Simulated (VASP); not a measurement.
A run of VASP 6.6.1 is set up as follows.

INCAR

```
SYSTEM = CaCu3C2
ALGO     = Normal         ! electronic algorithm
EDIFF    = 1E-7           ! SCF threshold, eV
EDIFFG   = -0.04          ! ionic threshold
ENCUT    = 600            ! plane-wave cutoff, eV
GGA      = PE             ! functional
IBRION   = 2              ! ionic algorithm
ISIF     = 3              ! what is computed and relaxed
ISMEAR   = 0              ! smearing method
LASPH    = .TRUE.         ! aspherical terms in the spheres
LCHARG   = .FALSE.        ! write CHGCAR
LREAL    = .FALSE.        ! projectors in reciprocal space
LWAVE    = .FALSE.        ! write WAVECAR
NELM     = 100            ! most SCF steps
NSW      = 90             ! ionic steps
PREC     = Accurate       ! precision mode
SIGMA    = 0.1            ! smearing width, eV
```

KPOINTS

```
k-points
0
G
  6 6 2
  0 0 0
```

Contents of POSCAR:

```
CaCu3C2
1.0
    3.1157223600      0.0000000000      0.0000000000
    0.0000000000      3.1157223600      0.0000000000
    0.0000000000      0.0000000000     10.4152601400
Ca Cu C
1 3 2
Direct
    0.5000000000      0.5000000000      0.5000000000
    0.0000000000      0.0000000000      0.0000000000
    0.0000000000      0.0000000000      0.7145522800
    0.0000000000      0.0000000000      0.2854477200
    0.5000000000      0.5000000000      0.8473602500
    0.5000000000      0.5000000000      0.1526397500
```

Potentials or basis: VASP PAW PBE potentials, release 64 (Ca_sv, Cu, C).

Command:

```sh
$ cat potpaw_PBE.64/Ca_sv/POTCAR potpaw_PBE.64/Cu/POTCAR potpaw_PBE.64/C/POTCAR > POTCAR
$ mpirun -np 1 vasp_std > vasp.out
```

Q: Estimate the relaxed volume.

A: 12.83 Å³/atom.

Q: What does it give for the relaxed cell?

A: a = 2.885 Å, b = 2.885 Å, c = 9.254 Å, α = 90.00°, β = 90.00°, γ = 90.00°.

Q: Estimate the band gap on the k mesh.

A: Zero (an odd number of electrons rules out a gap without spin polarisation).

Step by step:
```
step  energy change (eV)  largest force (eV/Å)  pressure (GPa)  volume (Å³)
   1              0.0000                1.3615          -15.97       101.11
   2             -2.0708                1.7533           -6.78        78.45
   3             -2.2878                1.7227            1.46        71.58
   4             -2.2881                1.7124            2.40        71.01
   5             -2.5861                0.9715            4.22        70.43
   6             -2.6751                1.0118           10.98        69.38
   7             -2.7296                0.7788            7.28        69.86
   8             -2.9379                0.6303           -0.69        75.58
   9             -2.9426                0.6058           -1.73        76.58
  10             -2.9916                0.4513           -0.64        76.20
  11             -3.0222                0.4290            1.23        75.63
  12             -3.0675                0.3331            0.06        76.55
  13             -3.1089                0.1993           -1.96        78.35
  14             -3.1107                0.1640           -2.32        78.71
  15             -3.1353                0.1326            0.29        76.91
  16             -3.1353                0.1329            0.32        76.91
  17             -3.1372                0.0076            0.08        77.01
```

Caveat: the volume moved by over 15 % at a fixed basis, so the end points are rough.

The PBE cell relaxation behind this (6 atoms in its input) needed 24 min of wall time on one MPI rank of Intel Xeon Platinum 8259CL (Skylake/Cascade Lake). The host was shared with other jobs, which can slow a run.
